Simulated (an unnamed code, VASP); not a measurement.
# HfC2: VASP beside the unnamed code

```
Hf C
1.0
     0.00000    3.57787    0.00000
     3.57787    0.00000    0.00000
     1.78894    1.78894   -2.98853
Hf C
1 2
Direct
  0.00000 0.00000 0.00000
  0.40300 0.40300 0.19400
  0.59700 0.59700 0.80600
```

Alike in both runs: task single point; functional PBE; k mesh 6 × 6 × 6; no spin polarisation.

```csv
,VASP,unnamed code
version,VASP 6.6.1,unnamed code
potentials or method,"VASP PAW PBE potentials, release 64 (Hf_pv, C)",PAW plane waves
plane-wave cutoff (eV),600,420
occupations,"fermi-dirac, width 0.1 eV",fermi-dirac
valence electrons in the cell,18,34
```

The unnamed code gave:

| Property | Result |
| --- | --- |
| gap on the k mesh at the Fermi level (eV) | none |
| pressure (GPa) | 3.5 |
| traceless stress, the component that is largest in VASP (GPa) | 43.67 |
| rms of the force components (eV/Å) | 7.088 |

Problem. Which values does VASP return?

Solution. gap on the k mesh at the Fermi level (eV): none; pressure (GPa): 2.8; traceless stress, the component that is largest in VASP (GPa): 44.33; rms of the force components (eV/Å): 7.204.

Atom by atom the forces differ by 0.116 eV/Å (rms over components). A gap of «none» marks a metal or a gap that the smearing closes. VASP's potentials hold 18 valence electrons a cell and the unnamed code's 34, so a difference there can come from the potentials and not from the codes.

Neither program's run includes spin-orbit coupling.

Time and hardware:

- unnamed code: 1.6 s of wall time on 1 thread of an Arm Neoverse V1, started by `dft run input.yaml --threads 1 --pin off --max-ram 2560MiB --backend cpu --events-out ev --progress --plain --runs-dir out`.

Each time is that of a single run on a host shared with other jobs, which can slow it. A run may also have computed things that aren't shown. The unnamed code was a development build.
